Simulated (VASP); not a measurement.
# Zn2Br4Cl (P1) in VASP: single point with PBE

Aim: the single point of Zn2Br4Cl with PBE.

Everything below comes from runs of VASP 6.6.1. Logs are shortened: lines on timing, memory, paths and dates and some standing lists are left out, and cuts for length are marked.

**1. The cell of the first run**

The typed cell holds 7 atoms: a = 7.279 Å, b = 4.230 Å, c = 7.135 Å, α = 90.22°, β = 70.18°, γ = 89.67°.

**2. Single point, PBE**

Input file INCAR:

```
PREC = Accurate
ENCUT = 400
EDIFF = 1E-6
ISMEAR = -1
SIGMA = 0.1
LREAL = False
LASPH = True
NELM = 120
ALGO = Normal
ISIF = 2
LWAVE = False
LCHARG = False
GGA = PE
NBANDS = 38
GGA_COMPAT = False
```

Input file KPOINTS:

```
Automatic mesh
0
Gamma
  2 4 2
```

Input file POSCAR:

```
Zn2Br4Cl
1.0
    6.2932960000      3.6575570000     -0.0037760000
   -2.1045900000      3.6693780000     -0.0130230000
    2.1051290000      1.1994900000      6.7105330000
Zn Br Cl
2 4 1
Direct
    0.9922966728      0.9878029206      1.0026361646
    0.5020716121      0.4972979441      1.0000736355
    0.2469858274      0.4928233121      0.7520014664
    0.7511033508     -0.0010000241      0.7522439936
    0.2478987448      0.0223421690      0.2416454889
    0.7507682509      0.4946608702      0.2441942942
    0.0724503952      0.4501925329      0.4813528866
```

Potentials or basis: VASP PAW PBE potentials, release 64 (Zn, Br, Cl).

Started as:

```bash
cat potpaw_PBE.64/Zn/POTCAR potpaw_PBE.64/Br/POTCAR potpaw_PBE.64/Cl/POTCAR > POTCAR
mpirun -np 1 vasp_std > vasp.out
```

OUTCAR:

```text
PREC = Accurate
   ENCUT = 400
   EDIFF = 1E-6
   ISMEAR = -1
   LREAL = False
   LASPH = True
   NELM = 120
   ISIF = 2
   GGA = PE

 ion  position               nearest neighbor table
   1  0.992  0.988  0.003-   4 2.90   6 2.90
   2  0.502  0.497  0.000-   5 2.89   6 2.91
   3  0.247  0.493  0.752-   7 2.65
   4  0.751  0.999  0.752-   1 2.90
   5  0.248  0.022  0.242-   7 2.51   2 2.89
   6  0.751  0.495  0.244-   1 2.90   2 2.91
   7  0.072  0.450  0.481-   5 2.51   3 2.65

  LATTYP: Found a triclinic cell.
 ALAT       =     4.2301068040
 B/A-ratio  =     2.6458221072
 C/A-ratio  =     2.1919490913
 COS(alpha) =     0.0000508175
 COS(beta)  =     0.4487538373
 COS(gamma) =     0.7596304410

  Lattice vectors:

 A1 = (   2.1045900000,  -3.6693780000,   0.0130230000)
 A2 = (  -2.0841160000, -10.9963130000,   0.0298220000)
 A3 = (   6.2927570000,  -1.2113110000,  -6.7012860000)

Analysis of symmetry for initial positions (statically):
=====================================================================
 Subroutine PRICEL returns:
 Original cell was already a primitive cell.

 Routine SETGRP: Setting up the symmetry group for a
 triclinic supercell.

 Subroutine GETGRP returns: Found  1 space group operations
 (whereof  1 operations were pure point group operations)
 out of a pool of  2 trial point group operations.

The static configuration has the point symmetry C_1 .

Analysis of symmetry for dynamics (positions and initial velocities):
=====================================================================
 Subroutine PRICEL returns:
 Original cell was already a primitive cell.

 Routine SETGRP: Setting up the symmetry group for a
 triclinic supercell.

 Subroutine GETGRP returns: Found  1 space group operations
 (whereof  1 operations were pure point group operations)
 out of a pool of  2 trial point group operations.

The dynamic configuration has the point symmetry C_1 .

 Subroutine INISYM returns: Found  1 space group operations
 (whereof  1 operations are pure point group operations),
 and found     1 'primitive' translations

----------------------------------------------------------------------------------------

                                     Primitive cell

  volume of cell :     206.6550

  direct lattice vectors                    reciprocal lattice vectors
     6.293296000  3.657557000 -0.003776000     0.119228206  0.068207915 -0.049594491
    -2.104590000  3.669378000 -0.013023000    -0.118790681  0.204395358  0.000730124
     2.105129000  1.199490000  6.710533000    -0.000163445  0.000435046  0.148992970

  length of vectors
     7.278963663  4.230106804  7.134535550     0.146038688  0.236409013  0.148993694

  position of ions in fractional coordinates (direct lattice)
     0.992296673  0.987802921  0.002636165
     0.502071612  0.497297944  0.000073636
     0.246985827  0.492823312  0.752001466
     0.751103351  0.998999976  0.752243994
     0.247898745  0.022342169  0.241645489
     0.750768251  0.494660870  0.244194294
     0.072450395  0.450192533  0.481352887

  ion indices of the primitive-cell ions
   primitive index   ion index
                 1           1
                 2           2
                 3           3
                 4           4
                 5           5
                 6           6
                 7           7

----------------------------------------------------------------------------------------

 KPOINTS: Automatic mesh

Automatic generation of k-mesh.
 Grid dimensions read from file:
 generate k-points for:    2    4    2

 Generating k-lattice:

  Cartesian coordinates                     Fractional coordinates (reciprocal lattice)
     0.059614103  0.034103957 -0.024797245     0.500000000 -0.000000000  0.000000000
    -0.029697670  0.051098839  0.000182531     0.000000000  0.250000000  0.000000000
    -0.000081723  0.000217523  0.074496485     0.000000000  0.000000000  0.500000000

  Length of vectors
     0.073019344  0.059102253  0.074496847

  Shift w.r.t. Gamma in fractional coordinates (k-lattice)
     0.000000000  0.000000000  0.000000000

 Subroutine IBZKPT returns following result:
 ===========================================

 Found     12 irreducible k-points:

 Following reciprocal coordinates:
            Coordinates               Weight
  0.000000  0.000000  0.000000      1.000000
  0.500000  0.000000  0.000000      1.000000
 -0.000000  0.250000 -0.000000      2.000000
  0.500000  0.250000  0.000000      2.000000
 -0.000000  0.500000 -0.000000      1.000000
  0.500000  0.500000  0.000000      1.000000
 -0.000000  0.000000  0.500000      1.000000
  0.500000  0.000000  0.500000      1.000000
 -0.000000  0.250000  0.500000      2.000000
  0.500000  0.250000  0.500000      2.000000
  0.000000  0.500000  0.500000      1.000000
  0.500000  0.500000  0.500000      1.000000
   k-points           NKPTS =     12   k-points in BZ     NKDIM =     12   number of bands    NBANDS=     38
   number of dos      NEDOS =    301   number of ions     NIONS =      7
   total plane-waves  NPLWV =  64512
   dimension x,y,z NGX =    48 NGY =   28 NGZ =   48
   dimension x,y,z NGXF=    96 NGYF=   56 NGZF=   96
   ions per type =               2   4   1
   NGX,Y,Z   is equivalent  to a cutoff of  10.96, 11.00, 11.18 a.u.
   NGXF,Y,Z  is equivalent  to a cutoff of  21.93, 22.01, 22.37 a.u.
 SYSTEM =  unknown system
   PREC   = accura    normal or accurate (medium, high low for compatibility)
   ISTART =      0    job   : 0-new  1-cont  2-samecut
   ICHARG =      2    charge: 1-file 2-atom 10-const
   ISPIN  =      1    spin polarized calculation?
   LNONCOLLINEAR =      F non collinear calculations
   LSORBIT =      F    spin-orbit coupling
   LASPH  =      T    aspherical Exc in radial PAW
   ENCUT  =  400.0 eV  29.40 Ry    5.42 a.u.  11.87  6.90 11.63*2*pi/ulx,y,z
   NELM   =    120;   NELMIN=  2; NELMDL= -5     # of ELM steps
   EDIFF  = 0.1E-05   stopping-criterion for ELM
   LREAL  =      F    real-space projection
[... 7 lines left out ...]
   TEBEG  =    0.0;   TEEND  =   0.0 temperature during run
   PSTRESS=    0.0 pullay stress
   NELECT =      59.0000    total number of electrons
   NUPDOWN=      -1.0000    fix difference up-down
   EMIN   =  10.00;   EMAX   =-10.00  energy-range for DOS
   EFERMI =   0.00;   METHOD = LEGACY
   ISMEAR =    -1;   SIGMA  =   0.10  broadening in eV -4-tet -1-fermi 0-gaus
   EFERMI_NEDOS =   21; number of points for ismear=-14 and -15
   IALGO  =     38    algorithm
   IMIX   =      4    mixing-type and parameters
     AMIX     =   0.40;   BMIX     =  1.00
     AMIX_MAG =   1.60;   BMIX_MAG =  1.00
  volume/ion in A,a.u.               =      29.52       199.23
  Fermi-wavevector in a.u.,A,eV,Ry     =   1.077979  2.037084 15.810490  1.162038
  Thomas-Fermi vector in A             =   2.213905
   LORBIT       =      0    0 simple, 1 ext, 2 COOP (PROOUT), +10 PAW based schemes
   GGA     = PE    functional components
   LHFCALC =     F    Hartree Fock is set to
   AEXX    =    0.0000 exact exchange contribution
   IVDW    =     0    specifies the selected vdW correction
   LEPSILON=     F    determine dielectric tensor
   LRPA    =     F    only Hartree local field effects (RPA)
 non-spin polarized calculation
  energy-cutoff  :      400.00
  volume of cell :      206.65
 maximum number of plane-waves:      3784
 NGX is ok and might be reduce to    48
   NGX = 23   NGY = 13   NGZ = 23

 number of electron      58.9999990 magnetization

 Free energy of the ion-electron system (eV)
  ---------------------------------------------------
  ext. energy  EPLUGINS =         0.00000000
  ---------------------------------------------------
  free energy    TOTEN  =       -12.16332355 eV

  energy without entropy =      -12.02735811  energy(sigma->0) =      -12.09534083

 E-fermi :   0.5454     XC(G=0):  -8.2646

 val. band max:        0.5058801013   @ k =   0.5000   0.2500   0.0000
 cond. band min:       0.5478549701   @ k =   0.5000   0.2500   0.5000
 fundamental gap:      0.0419748688
 Fermi energy:         0.5454370836

 k-point     1 :       0.0000    0.0000    0.0000
  band No.  band energies     occupation
      1     -15.1492      2.00000
      2     -14.0617      2.00000
      3     -13.8673      2.00000
      4     -13.6416      2.00000
      5     -12.9463      2.00000
      6      -6.3825      2.00000
[... 30 lines left out ...]
     37       6.5350      0.00000
     38       7.0556      0.00000

 k-point     2 :       0.5000    0.0000    0.0000
  band No.  band energies     occupation
      1     -15.1278      2.00000
      2     -14.0559      2.00000
      3     -13.9153      2.00000
      4     -13.6720      2.00000
      5     -12.8971      2.00000
      6      -6.3816      2.00000
[... 30 lines left out ...]
     37       6.5895      0.00000
     38       6.6650      0.00000

 k-point     3 :      -0.0000    0.2500   -0.0000
  band No.  band energies     occupation
      1     -14.9704      2.00000
      2     -14.0620      2.00000
      3     -13.8190      2.00000
      4     -13.6189      2.00000
      5     -13.0708      2.00000
      6      -6.3639      2.00000
[... 30 lines left out ...]
     37       6.6516      0.00000
     38       7.0081      0.00000

 k-point     4 :       0.5000    0.2500    0.0000
  band No.  band energies     occupation
      1     -14.9538      2.00000
      2     -14.0578      2.00000
      3     -13.8540      2.00000
      4     -13.6399      2.00000
      5     -13.0388      2.00000
      6      -6.3645      2.00000
[... 30 lines left out ...]
     37       6.7032      0.00000
     38       6.7785      0.00000

 k-point     5 :      -0.0000    0.5000   -0.0000
  band No.  band energies     occupation
      1     -14.7194      2.00000
      2     -14.1267      2.00000
      3     -13.7652      2.00000
      4     -13.6041      2.00000
      5     -13.2024      2.00000
      6      -6.3741      2.00000
[... 30 lines left out ...]
     37       6.7115      0.00000
     38       6.8491      0.00000

 k-point     6 :       0.5000    0.5000    0.0000
  band No.  band energies     occupation
      1     -14.7125      2.00000
      2     -14.1197      2.00000
      3     -13.7802      2.00000
      4     -13.6129      2.00000
      5     -13.1952      2.00000
      6      -6.3710      2.00000
[... 30 lines left out ...]
     37       6.8327      0.00000
     38       6.9440      0.00000

 k-point     7 :      -0.0000    0.0000    0.5000
  band No.  band energies     occupation
      1     -15.0925      2.00000
      2     -14.1936      2.00000
      3     -13.8488      2.00000
      4     -13.6785      2.00000
      5     -12.8448      2.00000
      6      -6.3827      2.00000
[... 30 lines left out ...]
     37       6.6976      0.00000
     38       6.8374      0.00000

 k-point     8 :       0.5000    0.0000    0.5000
  band No.  band energies     occupation
      1     -15.0919      2.00000
      2     -14.1544      2.00000
      3     -13.8729      2.00000
      4     -13.7030      2.00000
      5     -12.8435      2.00000
      6      -6.3815      2.00000
[... 30 lines left out ...]
     37       6.5949      0.00000
     38       6.7877      0.00000

 k-point     9 :      -0.0000    0.2500    0.5000
  band No.  band energies     occupation
      1     -14.9248      2.00000
      2     -14.1484      2.00000
      3     -13.8163      2.00000
      4     -13.6457      2.00000
      5     -13.0060      2.00000
      6      -6.3659      2.00000
[... 30 lines left out ...]
     37       6.5470      0.00000
     38       6.8486      0.00000

 k-point    10 :       0.5000    0.2500    0.5000
  band No.  band energies     occupation
      1     -14.9238      2.00000
      2     -14.1273      2.00000
      3     -13.8314      2.00000
      4     -13.6584      2.00000
      5     -13.0031      2.00000
      6      -6.3655      2.00000
[... 30 lines left out ...]
     37       6.5596      0.00000
     38       6.6200      0.00000

 k-point    11 :       0.0000    0.5000    0.5000
  band No.  band energies     occupation
      1     -14.7025      2.00000
      2     -14.1277      2.00000
      3     -13.7870      2.00000
      4     -13.6130      2.00000
      5     -13.1937      2.00000
      6      -6.3701      2.00000
[... 30 lines left out ...]
     37       6.6266      0.00000
     38       6.8463      0.00000

 k-point    12 :       0.5000    0.5000    0.5000
  band No.  band energies     occupation
      1     -14.7024      2.00000
      2     -14.1256      2.00000
      3     -13.7902      2.00000
      4     -13.6058      2.00000
      5     -13.1996      2.00000
      6      -6.3677      2.00000
[... 30 lines left out ...]
     37       6.6915      0.00000
     38       6.9781      0.00000

------------------------ aborting loop because EDIFF is reached ----------------------------------------

  FORCE on cell =-STRESS in cart. coord.  units (eV):
  Direction    XX          YY          ZZ          XY          YZ          ZX
  --------------------------------------------------------------------------------------
  -------------------------------------------------------------------------------------
  Total       -5.2654748     -3.8248482     -2.1085140     -0.3692759      0.3784028      0.2805732
  in kB      -40.8227483    -29.6537012    -16.3471180     -2.8629628      2.9337229      2.1752584
  external PRESSURE =     -28.9411891 kB  Pullay stress =       0.0000000 kB

 VOLUME and BASIS-vectors are now :
 -----------------------------------------------------------------------------
  energy-cutoff  :      400.00
  volume of cell :      206.65
      direct lattice vectors                 reciprocal lattice vectors
     6.293296000  3.657557000 -0.003776000     0.119228206  0.068207915 -0.049594491
    -2.104590000  3.669378000 -0.013023000    -0.118790681  0.204395358  0.000730124
     2.105129000  1.199490000  6.710533000    -0.000163445  0.000435046  0.148992970

 POSITION                                       TOTAL-FORCE (eV/Angst)
 -----------------------------------------------------------------------------------
      4.17145      7.25717      0.00108        -0.181135     -0.131179     -0.065418
      2.11323      3.66122     -0.00788        -0.058168      0.016524     -0.222911
      2.10022      3.61374      5.03898         0.668580      0.703597      2.017771
      4.20800      7.31522      5.03211         0.041810     -0.245430      1.475668
      2.02177      1.27854      1.62034         0.591841     -0.264784     -2.039344
      4.19781      4.85398      1.62940        -0.099552     -0.014688     -1.205829
      0.52179      2.49430      3.22400        -0.963376     -0.064039      0.040063
 -----------------------------------------------------------------------------------
    total drift:                               -0.005024     -0.001783      0.002559

  FREE ENERGIE OF THE ION-ELECTRON SYSTEM (eV)
  ---------------------------------------------------
  free  energy   TOTEN  =       -12.1633235492 eV

  energy  without entropy=      -12.0273581059  energy(sigma->0) =      -12.09534083
```

Wall time 49 s (1 thread of Intel Xeon 8481C, shared host); peak memory 0.26 GiB.

Results:

```
Free energy            : -12.1633 eV
Pressure               : -2.9 GPa
Largest force          : 2.239 eV/Å
Band gap on the k mesh : zero (an odd number of electrons rules out a gap without spin polarisation)
```

Forces on the atoms (eV/Å):
```
Zn  -0.181 -0.131 -0.065
Zn  -0.058  0.017 -0.223
Br   0.669  0.704  2.018
Br   0.042 -0.245  1.476
Br   0.592 -0.265 -2.039
Br  -0.100 -0.015 -1.206
Cl  -0.963 -0.064  0.040
```

Caveat: the k points lie up to 0.47 Å⁻¹ apart, too coarse for converged energies and pressures of a metal; an odd number of electrons without spin polarisation forces a metal; a magnetic or distorted state may lie lower.

The gap in the log of VASP goes by the Fermi energy; the results here count the filled bands.